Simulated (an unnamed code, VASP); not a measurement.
# Si in VASP and in the unnamed code

```
CELL_PARAMETERS angstrom
-2.47391 2.47503 1.37125
2.47503 -2.47391 1.37125
2.47658 2.47658 -1.36920
ATOMIC_POSITIONS crystal
Si 0.00000 0.00000 0.00000
Si 0.75000 0.25000 0.50000
```

Alike in both runs: task single point; functional RPBE; k mesh 15 × 15 × 10; occupations fermi-dirac, width 0.1 eV; no spin polarisation.

```csv
,VASP,unnamed code
version,VASP 6.6.1,unnamed code
potentials or method,"VASP PAW PBE potentials, release 64 (Si)","plane waves (420 eV) with PAW, scalar-relativistic"
plane-wave cutoff (eV),520,420
valence electrons in the cell,8,8
```

VASP gave:

```
pressure (GPa)                                                : -7.0
traceless stress, the component that is largest in VASP (GPa) : 0.57
```

Task: What did the unnamed code give for the same quantities?

Result: Pressure (GPa): -6.7; traceless stress, the component that is largest in VASP (GPa): 0.56.

VASP's potentials were made for PBE, not for RPBE.

Run times:

|  | VASP | unnamed code |
| --- | --- | --- |
| wall time | not given | 7.7 s |
| run on | 1 core | 2 threads |
| processor | Intel Xeon 6975P-C (Granite Rapids) | Arm Neoverse N1 |
| launch command | `mpirun -np 1 vasp_std > vasp.out` | not recorded |

Each time is that of a single run on a host shared with other jobs, which can slow it. A time includes anything else that the run computed. The unnamed code was a development build.
